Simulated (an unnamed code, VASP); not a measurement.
## WS2 in VASP and in the unnamed code

Contents of INCAR:

```
PREC     = Accurate       # precision mode
ENCUT    = 520            # plane-wave cutoff, eV
EDIFF    = 1E-7           # SCF threshold, eV
ISMEAR   = 0              # smearing method
SIGMA    = 0.05           # smearing width, eV
LREAL    = F              # projectors in reciprocal space
LASPH    = T              # aspherical terms in the spheres
NELM     = 60             # most SCF steps
ALGO     = Normal         # electronic algorithm
ISIF     = 2              # what is computed and relaxed
LWAVE    = F              # write WAVECAR
LCHARG   = T              # write CHGCAR
GGA      = PE             # functional
IVDW     = 12             # dispersion correction
LELF     = T              # ELF
LVHAR    = T            
NBANDS   = 35             # bands
```

Contents of KPOINTS:

```
Automatic mesh
0
Gamma
  12 12 4
```

The input POSCAR:

```
WS2
1.0
    3.1894337253      0.0292988643      0.0186830764
   -1.5693433019      2.5672388222     -0.0315034949
    0.0719074269     -0.0984924241     12.1586202747
W S
2 4
Direct
    0.2058196895      0.6123488158      0.2603118719
    0.6239089539      0.3812122022      0.7419512803
    0.3851269030      0.6376046486      0.6141298809
    0.6716148018      0.2839551454      0.1144574973
    0.4101382581      0.6920042185      0.8805026642
    0.7033913939      0.3928749695      0.3886468053
```

Input for the unnamed code:

```yaml
crystal:
  lattice:
    - [3.1894337253, 0.0292988643, 0.0186830764]
    - [-1.5693433019, 2.5672388222, -0.0315034949]
    - [0.0719074269, -0.0984924241, 12.1586202747]
  atoms:
    - { symbol: W, position: [0.2058196895, 0.6123488158, 0.2603118719] }
    - { symbol: W, position: [0.6239089539, 0.3812122022, 0.7419512803] }
    - { symbol: S, position: [0.385126903, 0.6376046486, 0.6141298809] }
    - { symbol: S, position: [0.6716148018, 0.2839551454, 0.1144574973] }
    - { symbol: S, position: [0.4101382581, 0.6920042185, 0.8805026642] }
    - { symbol: S, position: [0.7033913939, 0.3928749695, 0.3886468053] }
basis:
  ecutwfc: 420
kpoints:
  mp_grid: { grid: [12, 12, 4] }
hamiltonian:
  xc: pbe
  dispersion: d3bj
scf:
  occupations: { method: gaussian, width: 0.05 }
output:
  forces: true
  stress: true
  eigenvalues: true
```

Change from the starting cell: all atoms moved at random (sigma 0.15 Å a component), cell strained at random (sigma 0.05).

Alike in both runs: task single point; functional PBE; dispersion D3(BJ); k mesh 12 × 12 × 4; occupations gaussian, width 0.05 eV; no spin polarisation.

|  | VASP | unnamed code |
| --- | --- | --- |
| version | VASP 6.6.1 | unnamed code |
| potentials or method | VASP PAW PBE potentials, release 64 (W_sv, S) | scalar-relativistic, plane waves, PAW |
| plane-wave cutoff (eV) | 520 | 420 |
| valence electrons in the cell | 52 | 52 |

The unnamed code gave:

| Item | Value |
| --- | --- |
| gap on the k mesh at the Fermi level (eV) | none |
| pressure (GPa) | 15.0 |
| traceless stress, the component that is largest in VASP (GPa) | -7.24 |
| rms of the force components (eV/Å) | 3.650 |

Problem. Which values does VASP return?

Solution. gap on the k mesh at the Fermi level (eV): none; pressure (GPa): 14.9; traceless stress, the component that is largest in VASP (GPa): -7.22; rms of the force components (eV/Å): 3.639.

Atom by atom the forces differ by 0.012 eV/Å (rms over components). A gap of «none» marks a metal or a gap that the smearing closes.

Spin-orbit coupling is off throughout.

How long it took:

|  | VASP | unnamed code |
| --- | --- | --- |
| wall time | not given | 32 s |
| run on | 1 core | 2 threads |
| processor | Intel Xeon Platinum 8488C (Sapphire Rapids) | Arm Neoverse V2 |
| launch command | `mpirun -np 1 vasp_std > vasp.out` | `dft run input.yaml --threads 2 --pin off --max-ram 5120MiB --backend cpu --events-out ev --progress --plain --runs-dir out` |

Each run was timed once on a host shared with other jobs, which can slow it. A time includes anything else that the run computed. The unnamed code was a development build. These times show the scale of the cost.
